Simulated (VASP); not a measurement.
Write the native input for VASP 6.6.1 that does the following.

```
Task                   : single point
Functional             : PBE
Dispersion             : D3(BJ)
Potentials or basis    : VASP PAW PBE potentials, release 64 (K_sv, Be)
Cutoff                 : 520 eV
k mesh                 : 6 × 6 × 1
Occupations            : gaussian, width 0.1 eV
Spin                   : no spin polarisation
Dipole correction      : yes
Further INCAR settings : ALGO = Normal; EDIFF = 1e-06; NBANDS = 19; NELMDL = -8
```

The structure of KBe lies in POSCAR:

```
KBe
1.0
    5.2963851900      0.0000000000      0.0000000000
   -2.6481925900      4.5868043400      0.0000000000
    0.0000000000      0.0000000000     18.0000000000
K Be
2 2
Direct
    0.3333333300      0.6666666700      0.3950000000
    0.6666666700      0.3333333300      0.6050000000
    0.0000000000      0.0000000000      0.3950000000
    0.3333333300      0.6666666700      0.6050000000
```

These files were run (other wordings do the same):

INCAR

```
PREC     = Accurate       # precision mode
ENCUT    = 520            # plane-wave cutoff, eV
EDIFF    = 1E-6           # SCF threshold, eV
ISMEAR   = 0              # smearing method
SIGMA    = 0.1            # smearing width, eV
LREAL    = False          # projectors in reciprocal space
LASPH    = True           # aspherical terms in the spheres
NELM     = 120            # most SCF steps
ALGO     = Normal         # electronic algorithm
ISIF     = 2              # what is computed and relaxed
LWAVE    = False          # write WAVECAR
LCHARG   = False          # write CHGCAR
LDIPOL   = True         
IDIPOL   = 3            
DIPOL    = 0.5 0.5 0.500
GGA      = PE             # functional
IVDW     = 12             # dispersion correction
NBANDS   = 19             # bands
GGA_COMPAT= False        
NELMDL   = -8
```

KPOINTS

```
Automatic mesh
0
Gamma
  6 6 1
```

Potentials or basis: VASP PAW PBE potentials, release 64 (K_sv, Be).

The run is started by

```console
$ cat potpaw_PBE.64/K_sv/POTCAR potpaw_PBE.64/Be/POTCAR > POTCAR
$ mpirun -np 1 vasp_std > vasp.out
```

Results of the run:

```
Largest force              : 0.313 eV/Å
Band gap on the k mesh     : zero (bands 11 and 12 overlap by 0.24 eV)
Dispersion energy per atom : -0.076 eV
```

Run time: 110 s on 1 thread of Intel Xeon 8481C, on a shared host, peak memory 0.5 GiB.
